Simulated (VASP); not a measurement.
A run of VASP 6.6.1:

INCAR

```
SYSTEM = Ru
PREC     = Accurate       ! precision mode
ENCUT    = 520            ! plane-wave cutoff, eV
EDIFF    = 1E-6           ! SCF threshold, eV
ISMEAR   = 0              ! smearing method
SIGMA    = 0.005          ! smearing width, eV
LREAL    = .False.        ! projectors in reciprocal space
LASPH    = .True.         ! aspherical terms in the spheres
NELM     = 150            ! most SCF steps
ALGO     = Normal         ! electronic algorithm
ISIF     = 2              ! what is computed and relaxed
LWAVE    = .False.        ! write WAVECAR
LCHARG   = .True.         ! write CHGCAR
ISPIN    = 2              ! spin polarisation
MAGMOM   = 4              ! initial moments
LORBIT   = 11             ! projections on sites
LMAXMIX  = 4              ! l up to which the mixer works
GGA      = PE             ! functional
IVDW     = 12             ! dispersion correction
LELF     = .True.         ! ELF
LVHAR    = .True.       
ISYM     = 0            
NBANDS   = 17             ! bands
```

KPOINTS

```
regular mesh
0
Gamma
  1 1 1
  0 0 0
```

Contents of POSCAR:

```
Ru
1.0
   15.0000000000      0.0000000000      0.0000000000
    0.0000000000     15.5000000000      0.0000000000
    0.0000000000      0.0000000000     16.0000000000
Ru
1
Direct
    0.5000000000      0.5000000000      0.5000000000
```

Potentials or basis: VASP PAW PBE potentials, release 64 (Ru_pv).

The run is started by

```bash
$ cat potpaw_PBE.64/Ru_pv/POTCAR > POTCAR
$ mpirun -np 1 vasp_gam > vasp.out
```

Hardware: 1 thread of AMD EPYC 7R43 64-Core Processor (Zen 3) (shared host).

Problem. Estimate the wall time of this run.

Solution. Run time: 23 min on 1 thread of AMD EPYC 7R43 64-Core Processor (Zen 3), with other jobs on the host, peak memory 3.5 GiB. Counts: scf iterations 40, k points 1.
